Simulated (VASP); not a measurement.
Here is a VASP 6.6.1 calculation.

The input INCAR:

```
SYSTEM = CmCrSi
ALGO = Fast ; EDIFF = 1E-6
ENCUT = 520 ; GGA = PS
ISIF = 2 ; ISMEAR = 0
ISPIN = 2 ; LASPH = .True.
LCHARG = .True. ; LELF = .True.
LMAXMIX = 6 ; LORBIT = 11
LREAL = .False. ; LVHAR = .True.
LWAVE = .False. ; MAGMOM = 7 2 0
NBANDS = 28 ; NELM = 150
PREC = Accurate ; SIGMA = 0.05
```

File KPOINTS:

```
k-points
0
Gamma
  6 6 4
  0 0 0
```

Contents of POSCAR:

```
CmCrSi
1.0
    4.2231031791      0.0000000000      0.0000000000
   -2.1115515895      3.6573146358      0.0000000000
    0.0000000000      0.0000000000      4.5481005350
Cm Cr Si
1 1 1
Direct
    0.0000000000      0.0000000000      0.0000000000
    0.6666666667      0.3333333333      0.5000000000
    0.3333333333      0.6666666667      0.5000000000
```

Potentials or basis: VASP PAW PBE potentials, release 64 (Cm, Cr_pv, Si).

Launch:

```console
$ cat potpaw_PBE.64/Cm/POTCAR potpaw_PBE.64/Cr_pv/POTCAR potpaw_PBE.64/Si/POTCAR > POTCAR
$ mpirun -np 1 vasp_std > vasp.out
```

Estimate the pressure.

-17.5 GPa.

Predict the net moment.

-0.56 μB per cell.

Predict the site moments.

Cm -0.26; Cr -0.31; Si +0.01 μB.

Stress tensor (GPa, compression positive):
```
-15.82   0.00   0.00
  0.00 -15.82   0.00
  0.00   0.00 -20.86
```

Caveat: the magnetic or orbital state may not be the lowest; the stress differs along the axes, from -21 to -16 GPa; the PAW data sets were made with another functional, which shifts forces and pressure a little. The state reached can hang on the start; a lower one may exist.

Time and hardware: the PBEsol single point behind this (3 atoms in its input) took 4.4 min (wall time) on one MPI rank of Intel Xeon 6975P-C (Granite Rapids). The host was shared with other jobs, which can slow a run.
